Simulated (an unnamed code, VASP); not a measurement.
## Mg2SO: VASP beside the unnamed code

POSCAR

```
Mg2SO
1.0
    3.5998467610      0.0000000000      0.0000000000
    0.0000000000      3.5998467610      0.0000000000
    0.0000000000      0.0000000000      4.7842682194
O Mg S
1 2 1
Direct
    0.0000000000      0.0000000000      0.0000000000
    0.0000000000      0.5000000000      0.8113169975
    0.5000000000      0.0000000000      0.1886830025
    0.5000000000      0.5000000000      0.5000000000
```

Contents of INCAR.step1:

```
SYSTEM = Mg2SO
PREC = Accurate
ENCUT = 920
ISMEAR = 0
SIGMA = 0.01
LREAL = .False.
LASPH = .True.
NELM = 120
NBANDS = 24
GGA = PE
ALGO = Normal
EDIFF = 1E-5
LWAVE = .True.
LCHARG = .False.
GGA_COMPAT = .False.
```

File INCAR.step2:

```
SYSTEM = Mg2SO
PREC = Accurate
ENCUT = 920
EDIFF = 1E-6
ISMEAR = 0
SIGMA = 0.01
LREAL = .False.
LASPH = .True.
NELM = 120
ALGO = Normal
ISIF = 2
LWAVE = .False.
LCHARG = .False.
METAGGA = R2SCAN
LMIXTAU = .True.
NBANDS = 24
ISTART = 1
GGA_COMPAT = .False.
```

The input KPOINTS:

```
Automatic mesh
0
Gamma
  6 6 4
  0 0 0
```

Input for the unnamed code:

```yaml
crystal:
  lattice:
    - [3.599846761, 0.0, 0.0]
    - [0.0, 3.599846761, 0.0]
    - [0.0, 0.0, 4.7842682194]
  atoms:
    - { symbol: O, position: [0.0, 0.0, 0.0] }
    - { symbol: Mg, position: [0.0, 0.5, 0.8113169975] }
    - { symbol: S, position: [0.5, 0.5, 0.5] }
    - { symbol: Mg, position: [0.5, 0.0, 0.1886830025] }
kpoints:
  mp_grid: { grid: [6, 6, 4] }
hamiltonian:
  xc: r2scan
scf:
  occupations: { method: fixed }
  n_extra_bands: 5
output:
  forces: true
  stress: true
  eigenvalues: true
```

Alike in both runs: task single point; functional r2SCAN; k mesh 6 × 6 × 4; no spin polarisation.

```csv
,VASP,unnamed code
version,VASP 6.6.1,unnamed code
potentials or method,"VASP PAW PBE potentials, release 64 (O, Mg_sv, S)","plane waves, PAW"
plane-wave cutoff (eV),920,500
occupations,"gaussian, width 0.01 eV",fixed
valence electrons in the cell,32,32
```

The unnamed code gave:

| Quantity | Value |
| --- | --- |
| gap on the k mesh at the Fermi level (eV) | 2.30 |
| pressure (GPa) | 6.0 |
| rms of the force components (eV/Å) | 0.052 |

Which values does VASP return?

gap on the k mesh at the Fermi level (eV): 2.31; pressure (GPa): 6.3; rms of the force components (eV/Å): 0.051.

VASP's potentials were made for PBE, not for r2SCAN.

Time and hardware:

- unnamed code: 3.8 s of wall time on 2 threads of an Arm Neoverse V2, started by `dft run input.yaml --threads 2 --pin off --max-ram 2764MiB --backend cpu --events-out ev --progress --plain --runs-dir out`.

Each time is that of a single run on a host shared with other jobs, which can slow it. A run may also have computed things that aren't shown. The unnamed code was a development build. These times show the scale of the cost.
